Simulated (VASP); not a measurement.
Runs of VASP 6.6.1 on FrCl. The structure is that of space group F-43m (No. 216), or close to it. The cells are those of the table. 

```tsv
cell	k mesh	gap on the mesh (eV)	pressure (GPa)
a = 6.017 Å, angles 60.0°, 2 atoms	4 × 4 × 4	3.70	-1.0
a = 5.647 Å, angles 60.0°, 2 atoms	4 × 4 × 4	3.94	0.0
a = 6.004 Å, angles 60.0°, 2 atoms	4 × 4 × 4	3.71	-0.9
a = 5.902 Å, angles 60.0°, 2 atoms	4 × 4 × 4	3.78	(b)
a = 5.802 Å, angles 60.0°, 2 atoms	4 × 4 × 4	3.84	(a)
a = 5.704 Å, angles 60.0°, 2 atoms	4 × 4 × 4	3.90	-0.2
a = 5.647 Å, angles 60.0°, 2 atoms	6 × 6 × 6	3.94	0.0
```

Alike in all rows: task single point; level PBE; potentials or basis VASP PAW PBE potentials, release 64 (Fr_sv, Cl); no spin polarisation; cutoff (eV) 500; smearing gaussian 0.05 eV.

Estimate the missing entries.

(a) -0.5; (b) -0.8.

Caveats: spin-orbit coupling is left out, which moves the levels of the heavy elements.

A k mesh can miss the band edges, and the runs leave out spin-orbit coupling on Fr.

Time and hardware: 7 timed runs behind this (PBE single point; inputs of 2 atoms) needed 44 to 88 s of wall time each (median 71 s), on one MPI rank of Intel Xeon 8259CL. Launch command: `mpirun -np 1 vasp_std > vasp.out`. The hosts were shared with other jobs, which can slow a run.
